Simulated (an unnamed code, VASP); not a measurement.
**Gd2O: VASP beside the unnamed code**

Contents of INCAR:

```
PREC = Accurate
ENCUT = 600
EDIFF = 1E-6
ISMEAR = 0
SIGMA = 0.2
LREAL = F
LASPH = T
NELM = 150
ALGO = Normal
ISIF = 3
LWAVE = F
LCHARG = F
ISPIN = 2
MAGMOM = 7 7 7 7 0 0
LORBIT = 11
LMAXMIX = 6
GGA = PE
IBRION = 2
NSW = 36
EDIFFG = -0.08
KPAR = 4
```

Contents of KPOINTS:

```
regular mesh
0
Gamma
  5 5 5
```

File POSCAR:

```
Gd2O
1.0
   -2.4850000000      2.4850000000      4.9650000000
    2.4850000000     -2.4850000000      4.9650000000
    2.4850000000      2.4850000000     -4.9650000000
Gd O
4 2
Direct
    0.5050000000      0.0050000000      0.5000000000
    0.9950000000      0.4950000000      0.5000000000
    0.2450000000      0.2450000000      0.0000000000
    0.7550000000      0.7550000000      0.0000000000
    0.7500000000      0.2500000000      0.5000000000
    0.0000000000      0.0000000000      0.0000000000
```

Input for the unnamed code:

```yaml
crystal:
  lattice:
    - [-2.485, 2.485, 4.965]
    - [2.485, -2.485, 4.965]
    - [2.485, 2.485, -4.965]
  atoms:
    - { symbol: Gd, position: [0.505, 0.005, 0.5], spin: 7.0 }
    - { symbol: Gd, position: [0.995, 0.495, 0.5], spin: 7.0 }
    - { symbol: Gd, position: [0.245, 0.245, 0.0], spin: 7.0 }
    - { symbol: Gd, position: [0.755, 0.755, 0.0], spin: 7.0 }
    - { symbol: O, position: [0.75, 0.25, 0.5] }
    - { symbol: O, position: [0.0, 0.0, 0.0] }
basis:
  ecutwfc: 420
kpoints:
  mp_grid: { grid: [5, 5, 5] }
hamiltonian:
  xc: pbe
scf:
  occupations: { method: gaussian, width: 0.2 }
  lower_state_search: "off"
output:
  forces: true
  stress: true
  eigenvalues: true
  populations: true
magnetization:
  spin_polarized: true
relax:
  adjacent_minimum: "off"
  f_tol: 0.08
  max_steps: 16
  cell: { stress_tol: 0.8 }
```

Alike in both runs: task relaxation of cell and atoms; functional PBE; k mesh 5 × 5 × 5; occupations gaussian, width 0.2 eV; collinear spin.

|  | VASP | unnamed code |
| --- | --- | --- |
| version | VASP 6.6.1 | unnamed code |
| potentials or method | VASP PAW PBE potentials, release 64 (Gd, O) | scalar-relativistic, plane waves, PAW |
| plane-wave cutoff (eV) | 600 | 420 |
| valence electrons in the cell | 84 | 84 |

|  | VASP | unnamed code | unnamed code less VASP |
| --- | --- | --- | --- |
| gap on the k mesh at the Fermi level, each at its own relaxed structure (eV) | none | none | - |
| net moment per atom (μB) | 4.80 | 4.80 | -0.009 |
| size of the moment on the site where the two differ most (μB) | 6.83 | 6.86 | +0.021 |
| relaxed volume (Å³/atom) | 21.00 | 21.15 | +0.149 |
| relaxed length of the cell vector where the two differ most in proportion (Å) | 6.341 | 6.378 | +0.0367 |

Site moments also hang on the region over which each program counts them. A gap of «none» marks a metal or a gap that the smearing closes.

Neither program's run includes spin-orbit coupling. Noted on VASP's run: too few bands were computed for a metal, which touches its energy and stress.

Cost of the runs:

|  | VASP | unnamed code |
| --- | --- | --- |
| wall time | not given | 8.4 min |
| run on | 4 cores (one MPI rank each) | 1 thread |
| processor | Intel Xeon Platinum 8488C (Sapphire Rapids) | AMD EPYC (Zen 3) |
| launch command | `mpirun -np 4 vasp_std > vasp.out` | `dft run input.yaml --threads 1 --pin off --max-ram 2560MiB --backend cpu --events-out ev --progress --plain --runs-dir out` |

Each run was timed once on a host shared with other jobs, which can slow it. The unnamed code's time covers its whole relaxation, of 7 steps. The unnamed code was a development build.
